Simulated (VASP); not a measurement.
# TiO3 (Cm) in VASP: relaxation of cell and atoms with PBE

Aim: the relaxation of cell and atoms of TiO3 with PBE.

Everything below comes from runs of VASP 6.6.1. Logs are shortened: lines on timing, memory, paths and dates and some standing lists are left out, and cuts for length are marked.

### Step 1. The cell of the first run

The structure is monoclinic, space group Cm (No. 8). Conventional cell: a = 4.722 Å, b = 4.759 Å, c = 4.033 Å, α = 90.00°, β = 99.13°, γ = 90.00°. Within 2.2 Å of Ti (site symmetry m) lie 3 O at 1.68 to 1.98 Å. Within 2.4 Å of O (site symmetry 1) lie 5 O at 1.82 to 2.36 Å and 1 Ti at 1.98 Å. O (site symmetry m) has 1 Ti at 1.68 Å and 4 O at 1.82 to 1.92 Å within 2.2 Å.

### Step 2. Relaxation of cell and atoms, PBE, collinear spin, ferromagnetic start

The input, INCAR:

```
SYSTEM = TiO3
PREC = Accurate
ENCUT = 600
EDIFF = 1E-6
ISMEAR = 0
SIGMA = 0.1
LREAL = .False.
LASPH = .True.
NELM = 150
ALGO = Normal
ISIF = 3
LWAVE = .False.
LCHARG = .False.
ISPIN = 2
MAGMOM = 1 0 0 0
LORBIT = 11
LMAXMIX = 4
GGA = PE
IBRION = 2
NSW = 90
EDIFFG = -0.04
```

The input, KPOINTS:

```
Automatic mesh
0
Gamma
  6 6 4
  0 0 0
```

The input, POSCAR:

```
TiO3
1.0
    2.3610550750     -2.3795709335      0.0000000000
    2.3610550750      2.3795709335      0.0000000000
   -0.6402128325      0.0000000000      3.9820680158
Ti O
1 3
Direct
    0.5000000000      0.5000000000      0.1250000000
    0.8887550487      0.3612449513      0.5000000000
    0.3612449513      0.8887550487      0.5000000000
    0.3997433759      0.3997433759      0.7059651309
```

Potentials or basis: VASP PAW PBE potentials, release 64 (Ti_sv, O).

Launch:

```sh
$ cat potpaw_PBE.64/Ti_sv/POTCAR potpaw_PBE.64/O/POTCAR > POTCAR
$ mpirun -np 1 vasp_std > vasp.out
```

OUTCAR:

```text
SYSTEM = TiO3
   PREC = Accurate
   ENCUT = 600
   EDIFF = 1E-6
   ISMEAR = 0
   LREAL = .False.
   LASPH = .True.
   NELM = 150
   ISIF = 3
   ISPIN = 2
   LORBIT = 11
   GGA = PE
   IBRION = 2
   NSW = 90
   EDIFFG = -0.04

 ion  position               nearest neighbor table
   1  0.500  0.500  0.125-   4 1.68   3 1.98   2 1.98
   2  0.889  0.361  0.500-   4 1.82   4 1.92   1 1.98
   3  0.361  0.889  0.500-   4 1.82   4 1.92   1 1.98
   4  0.400  0.400  0.706-   1 1.68   3 1.82   2 1.82   2 1.92   3 1.92

  LATTYP: Found a base centered monoclinic cell.
 ALAT       =     4.7221101500
 B/A-ratio  =     1.0078421968
 C/A-ratio  =     0.8541106251
 COS(beta)  =    -0.1587355266

  Lattice vectors:

 A1 = (   2.3610550750,  -2.3795709335,   0.0000000000)
 A2 = (   2.3610550750,   2.3795709335,   0.0000000000)
 A3 = (  -0.6402128325,   0.0000000000,   3.9820680158)

Analysis of symmetry for initial positions (statically):
=====================================================================
 Subroutine PRICEL returns:
 Original cell was already a primitive cell.

 Routine SETGRP: Setting up the symmetry group for a
 base centered monoclinic supercell.

 Subroutine GETGRP returns: Found  2 space group operations
 (whereof  2 operations were pure point group operations)
 out of a pool of  4 trial point group operations.

The static configuration has the point symmetry C_1h.

Analysis of symmetry for dynamics (positions and initial velocities):
=====================================================================
 Subroutine PRICEL returns:
 Original cell was already a primitive cell.

 Routine SETGRP: Setting up the symmetry group for a
 base centered monoclinic supercell.

 Subroutine GETGRP returns: Found  2 space group operations
 (whereof  2 operations were pure point group operations)
 out of a pool of  4 trial point group operations.

The dynamic configuration has the point symmetry C_1h.

Analysis of structural, dynamic, and magnetic symmetry:
=====================================================================
 Subroutine PRICEL returns:
 Original cell was already a primitive cell.

 Routine SETGRP: Setting up the symmetry group for a
 base centered monoclinic supercell.

 Subroutine GETGRP returns: Found  2 space group operations
 (whereof  2 operations were pure point group operations)
 out of a pool of  4 trial point group operations.

The overall configuration has the point symmetry C_1h.

 Subroutine INISYM returns: Found  2 space group operations
 (whereof  2 operations are pure point group operations),
 and found     1 'primitive' translations

----------------------------------------------------------------------------------------

                                     Primitive cell

  volume of cell :      44.7449

  direct lattice vectors                    reciprocal lattice vectors
     2.361055075 -2.379570934  0.000000000     0.211769732 -0.210121914  0.034047058
     2.361055075  2.379570934  0.000000000     0.211769732  0.210121914  0.034047058
    -0.640212833  0.000000000  3.982068016     0.000000000  0.000000000  0.251125796

  length of vectors
     3.352154366  3.352154366  4.033204452     0.300261287  0.300261287  0.251125796

  position of ions in fractional coordinates (direct lattice)
     0.500000000  0.500000000  0.125000000
     0.888755049  0.361244951  0.500000000
     0.361244951  0.888755049  0.500000000
     0.399743376  0.399743376  0.705965131

  ion indices of the primitive-cell ions
   primitive index   ion index
                 1           1
                 2           2
                 3           3
                 4           4

----------------------------------------------------------------------------------------

 KPOINTS: Automatic mesh

Automatic generation of k-mesh.
 Grid dimensions read from file:
 generate k-points for:    6    6    4

 Generating k-lattice:

  Cartesian coordinates                     Fractional coordinates (reciprocal lattice)
     0.035294955 -0.035020319  0.005674510     0.166666667  0.000000000 -0.000000000
     0.035294955  0.035020319  0.005674510     0.000000000  0.166666667 -0.000000000
     0.000000000  0.000000000  0.062781449     0.000000000  0.000000000  0.250000000

  Length of vectors
     0.050043548  0.050043548  0.062781449

  Shift w.r.t. Gamma in fractional coordinates (k-lattice)
     0.000000000  0.000000000  0.000000000

 Subroutine IBZKPT returns following result:
 ===========================================

 Found     47 irreducible k-points:

 Following reciprocal coordinates:
            Coordinates               Weight
  0.000000  0.000000  0.000000      1.000000
  0.166667 -0.000000  0.000000      4.000000
  0.333333 -0.000000  0.000000      4.000000
  0.500000  0.000000 -0.000000      2.000000
  0.166667  0.166667  0.000000      2.000000
  0.333333  0.166667  0.000000      4.000000
[... 16 lines left out ...]
 -0.333333  0.166667  0.250000      4.000000
 -0.166667  0.166667  0.250000      4.000000
 [... further k-points ...]
   k-points           NKPTS =     47   k-points in BZ     NKDIM =     47   number of bands    NBANDS=     20
   number of dos      NEDOS =    301   number of ions     NIONS =      4
   total plane-waves  NPLWV =  25088
   dimension x,y,z NGX =    28 NGY =   28 NGZ =   32
   dimension x,y,z NGXF=    56 NGYF=   56 NGZF=   64
   ions per type =               1   3
   NGX,Y,Z   is equivalent  to a cutoff of  13.89, 13.89, 13.19 a.u.
   NGXF,Y,Z  is equivalent  to a cutoff of  27.77, 27.77, 26.38 a.u.
 SYSTEM =  TiO3
   PREC   = accura    normal or accurate (medium, high low for compatibility)
   ISTART =      0    job   : 0-new  1-cont  2-samecut
   ICHARG =      2    charge: 1-file 2-atom 10-const
   ISPIN  =      2    spin polarized calculation?
   LNONCOLLINEAR =      F non collinear calculations
   LSORBIT =      F    spin-orbit coupling
   LASPH  =      T    aspherical Exc in radial PAW
   ENCUT  =  600.0 eV  44.10 Ry    6.64 a.u.   6.70  6.70  8.06*2*pi/ulx,y,z
   NELM   =    150;   NELMIN=  2; NELMDL= -5     # of ELM steps
   EDIFF  = 0.1E-05   stopping-criterion for ELM
   LREAL  =      F    real-space projection
   EDIFFG = -.4E-01   stopping-criterion for IOM
   NSW    =     90    number of steps for IOM
   IBRION =      2    ionic relax: 0-MD 1-quasi-New 2-CG
   NFREE  =      1    steps in history (QN), initial steepest desc. (CG)
   ISIF   =      3    stress and relaxation
   ISYM   =      2    0-nonsym 1-usesym 2-fastsym
   POTIM  = 0.5000    time-step for ionic-motion
   TEBEG  =    0.0;   TEEND  =   0.0 temperature during run
   PSTRESS=    0.0 pullay stress
   NELECT =      30.0000    total number of electrons
   NUPDOWN=      -1.0000    fix difference up-down
   EMIN   =  10.00;   EMAX   =-10.00  energy-range for DOS
   EFERMI =   0.00;   METHOD = LEGACY
   ISMEAR =     0;   SIGMA  =   0.10  broadening in eV -4-tet -1-fermi 0-gaus
   EFERMI_NEDOS =   21; number of points for ismear=-14 and -15
   IALGO  =     38    algorithm
   IMIX   =      4    mixing-type and parameters
     AMIX     =   0.40;   BMIX     =  1.00
     AMIX_MAG =   1.60;   BMIX_MAG =  1.00
  volume/ion in A,a.u.               =      11.19        75.49
  Fermi-wavevector in a.u.,A,eV,Ry     =   1.432850  2.707694 27.933570  2.053060
  Thomas-Fermi vector in A             =   2.552433
   LORBIT       =     11    0 simple, 1 ext, 2 COOP (PROOUT), +10 PAW based schemes
   GGA     = PE    functional components
   LHFCALC =     F    Hartree Fock is set to
   AEXX    =    0.0000 exact exchange contribution
   IVDW    =     0    specifies the selected vdW correction
   LEPSILON=     F    determine dielectric tensor
   LRPA    =     F    only Hartree local field effects (RPA)
 conjugate gradient relaxation of ions
 spin polarized calculation
 Gauss-broadening in eV      SIGMA  =   0.10
  energy-cutoff  :      600.00
  volume of cell :       44.74
 maximum number of plane-waves:      1512
   NGX = 13   NGY = 13   NGZ = 17

--------------------------------------- Ionic step        1  -------------------------------------------

 number of electron      29.9999994 magnetization       0.0005373

 Free energy of the ion-electron system (eV)
  ---------------------------------------------------
  ext. energy  EPLUGINS =         0.00000000
  ---------------------------------------------------
  free energy    TOTEN  =       -21.66884745 eV

  energy without entropy =      -21.65525370  energy(sigma->0) =      -21.66205058

 E-fermi :   4.6878     XC(G=0): -10.6953

 val. band max:        4.6784547015   @ k =   0.5000   0.1667   0.5000
 cond. band min:       4.6947335256   @ k =   0.5000   0.5000   0.0000
 fundamental gap:      0.0162788241
 Fermi energy:         4.6878234719

 spin component 1

 k-point     1 :       0.0000    0.0000    0.0000
  band No.  band energies     occupation
      1     -52.5004      1.00000
      2     -28.9571      1.00000
      3     -28.8256      1.00000
      4     -28.7935      1.00000
      5     -16.9440      1.00000
      6     -11.7056      1.00000
[... 1210 lines left out ...]
  FREE ENERGIE OF THE ION-ELECTRON SYSTEM (eV)
  ---------------------------------------------------
  free  energy   TOTEN  =       -25.7259907206 eV

  energy  without entropy=      -25.6993153366  energy(sigma->0) =      -25.71265303

 E-fermi :  -0.0750     XC(G=0):  -9.1235

 val. band max:       -0.0798213072   @ k =   0.5000   0.5000   0.2500
 cond. band min:      -0.0740044738   @ k =   0.5000   0.5000   0.2500
 fundamental gap:      0.0058168334
 Fermi energy:        -0.0749691478

 spin component 1

 k-point     1 :       0.0000    0.0000    0.0000
  band No.  band energies     occupation
      1     -56.0519      1.00000
      2     -32.3176      1.00000
      3     -32.2808      1.00000
      4     -32.2730      1.00000
      5     -17.2792      1.00000
      6     -16.2524      1.00000
[... 1097 lines left out ...]
     19       3.7695      0.00000
     20       6.0654      0.00000

 [... further k-points ...]

[... ionic steps 4 to 28 ...]

--------------------------------------- Ionic step       29  -------------------------------------------

 number of electron      29.9999995 magnetization       0.0004926

------------------------ aborting loop because EDIFF is reached ----------------------------------------
[... 71 lines left out ...]
--------------------------------------- Ionic step       31  -------------------------------------------

 number of electron      29.9999993 magnetization       0.0016797

 Free energy of the ion-electron system (eV)
  ---------------------------------------------------
  ext. energy  EPLUGINS =         0.00000000
  ---------------------------------------------------
  free energy    TOTEN  =       -29.30649376 eV

  energy without entropy =      -29.29440425  energy(sigma->0) =      -29.30044900

 E-fermi :   0.0476     XC(G=0):  -9.1814

 val. band max:        0.0411207175   @ k =   0.5000   0.5000   0.2500
 cond. band min:       0.0535451301   @ k =  -0.1667  -0.1667   0.2500
 fundamental gap:      0.0124244126
 Fermi energy:         0.0476017646

 spin component 1

 k-point     1 :       0.0000    0.0000    0.0000
  band No.  band energies     occupation
      1     -55.9193      1.00000
      2     -32.1917      1.00000
      3     -32.1543      1.00000
      4     -32.1469      1.00000
      5     -17.2336      1.00000
      6     -16.1666      1.00000
[... 1130 lines left out ...]
  FREE ENERGIE OF THE ION-ELECTRON SYSTEM (eV)
  ---------------------------------------------------
  free  energy   TOTEN  =       -29.3064937573 eV

  energy  without entropy=      -29.2944042513  energy(sigma->0) =      -29.30044900

 reached required accuracy - stopping structural energy minimisation

 total charge

# of ion       s       p       d       tot
------------------------------------------
    1        2.230   6.327   1.753  10.311
    2        1.598   3.312   0.000   4.910
    3        1.598   3.312   0.000   4.910
    4        1.600   3.292   0.000   4.893
--------------------------------------------------
tot          7.027  16.243   1.753  25.024

 magnetization (x)

# of ion       s       p       d       tot
------------------------------------------
    1       -0.000  -0.000  -0.000  -0.000
    2        0.000   0.000   0.000   0.000
    3        0.000   0.000   0.000   0.000
    4        0.000   0.001   0.000   0.001
--------------------------------------------------
tot          0.000   0.002  -0.000   0.002
```

Run time: 43 min. Hardware: 1 thread of Intel Xeon Platinum 8259CL at 2.50GHz (Skylake/Cascade Lake), shared host; peak memory 0.26 GiB.

Results:

- Free energy: -29.3065 eV
- Relaxed volume: 14.03 Å³/atom
- Relaxed cell: a = 3.850 Å, b = 3.850 Å, c = 3.866 Å, α = 98.20°, β = 98.20°, γ = 89.97°
- Space group after relaxing (to 0.05 Å): C2/m (No. 12)
- Energy gained by relaxing: 1909.4 meV/atom
- Ionic steps: 31
- Pressure after relaxing: 0.0 GPa
- Largest force after relaxing: 0.024 eV/Å
- Band gap on the k mesh: zero (filled and empty bands overlap)
- Net moment: 0.00 μB per cell
- Valence electrons inside the program's atomic spheres: Ti 10.31; O 4.91, 4.89

Forces on the atoms (eV/Å):
```
Ti   0.007  0.000 -0.023
O    0.005  0.001  0.019
O    0.005 -0.001  0.019
O   -0.016  0.000 -0.015
```

Stress tensor (GPa, compression positive):
```
 0.07  0.00 -0.20
 0.00 -0.07  0.00
-0.20  0.00 -0.09
```

Step by step:
| step | energy change (eV) | largest force (eV/Å) | pressure (GPa) | volume (Å³) |
| --- | --- | --- | --- | --- |
| 1 | 0.0000 | 8.4104 | 26.36 | 44.74 |
| 2 | -4.0433 | 2.7370 | 7.33 | 57.53 |
| 3 | -4.0571 | 3.7927 | 8.52 | 59.02 |
| 4 | -3.9718 | 3.2384 | -22.33 | 72.43 |
| 5 | -4.7153 | 2.2000 | -11.08 | 65.19 |
| 6 | -5.2199 | 1.9799 | -7.68 | 64.02 |
| 7 | -5.2881 | 1.9432 | -9.60 | 64.41 |
| 8 | -5.5056 | 3.4106 | 15.36 | 56.78 |
| 9 | -5.6828 | 1.7236 | 3.82 | 59.62 |
| 10 | -6.1066 | 2.5219 | 2.41 | 59.16 |
| 11 | -6.9519 | 3.8257 | 3.72 | 57.38 |
| 12 | 0.1914 | 23.2999 | 82.85 | 52.19 |
| 13 | -6.8093 | 4.4563 | 7.73 | 57.23 |
| 14 | -7.0059 | 2.8419 | 4.10 | 57.71 |
| 15 | -7.0710 | 1.4782 | 1.73 | 58.20 |
| 16 | -7.1136 | 1.4745 | 0.91 | 58.30 |
| 17 | -7.2244 | 1.5446 | -1.34 | 58.57 |
| 18 | -7.3579 | 1.5485 | -4.57 | 59.05 |
| 19 | -7.3723 | 1.4490 | -5.48 | 59.26 |
| 20 | -7.4632 | 1.1263 | -2.74 | 57.74 |
| 21 | -7.4774 | 0.8934 | -0.71 | 56.90 |
| 22 | -7.5284 | 0.7827 | -0.40 | 56.63 |
| 23 | -7.5773 | 0.3942 | 1.33 | 55.87 |
| 24 | -7.5786 | 0.4616 | 1.01 | 55.98 |
| 25 | -7.6050 | 0.2610 | -0.05 | 56.30 |
| 26 | -7.6192 | 0.3358 | -1.43 | 56.81 |
| 27 | -7.6314 | 0.2003 | 0.22 | 56.13 |
| 28 | -7.6324 | 0.1755 | 0.98 | 55.85 |
| 29 | -7.6373 | 0.0460 | -0.07 | 56.16 |
| 30 | -7.6373 | 0.0454 | -0.07 | 56.17 |
| 31 | -7.6376 | 0.0241 | -0.03 | 56.12 |

Final structure:
```cif
data_structure
_symmetry_space_group_name_H-M 'P 1'
_symmetry_Int_Tables_number 1
_cell_length_a 3.8496
_cell_length_b 3.8496
_cell_length_c 3.8664
_cell_angle_alpha 98.204
_cell_angle_beta 98.204
_cell_angle_gamma 89.972
_cell_volume 56.12
loop_
_atom_site_label
_atom_site_type_symbol
_atom_site_fract_x
_atom_site_fract_y
_atom_site_fract_z
_atom_site_occupancy
Ti1 Ti 0.41225 0.41225 0.33387 1
O1 O 0.91217 0.41155 0.33172 1
O2 O 0.41155 0.91217 0.33172 1
O3 O 0.41377 0.41377 0.83366 1
```

Levels at points of the mesh, in eV from the Fermi level:
Spin up:
```csv
k point,band 12,band 13,band 14,band 15,band 16,band 17,band 18,band 19
"(0.00, 0.00, 0.00)",-0.82,-0.25,-0.22,0.21,0.28,2.72,2.76,2.82
"(0.50, 0.00, 0.00)",-1.76,-1.68,-0.80,-0.74,0.25,2.78,4.35,4.48
"(0.50, 0.50, 0.00)",-1.74,-1.59,-1.33,-1.32,0.54,4.37,4.42,5.17
"(0.00, 0.00, 0.50)",-1.88,-1.65,-0.78,-0.20,-0.20,2.85,4.26,4.31
"(0.50, 0.00, 0.50)",-1.53,-1.36,-1.18,-1.09,0.55,4.24,4.55,5.00
"(0.50, 0.50, 0.50)",-3.54,-3.10,0.54,0.56,0.56,4.99,5.03,5.22
```
Spin down:
```tsv
k point	band 13	band 14	band 15	band 16	band 17	band 18
(0.00, 0.00, 0.00)	-0.25	-0.22	0.21	0.28	2.72	2.76
(0.50, 0.00, 0.00)	-1.68	-0.80	-0.74	0.26	2.78	4.35
(0.50, 0.50, 0.00)	-1.59	-1.33	-1.32	0.54	4.37	4.42
(0.00, 0.00, 0.50)	-1.65	-0.78	-0.20	-0.20	2.85	4.26
(0.50, 0.00, 0.50)	-1.36	-1.18	-1.09	0.56	4.24	4.55
(0.50, 0.50, 0.50)	-3.10	0.54	0.56	0.56	4.99	5.03
```

Caveat: the k points lie up to 0.41 Å⁻¹ apart in the final cell; the volume moved by over 15 % at a fixed basis, so the end points are rough; semilocal functionals often make such compounds metallic where correlation or magnetic order opens a gap, which also shifts bond lengths.
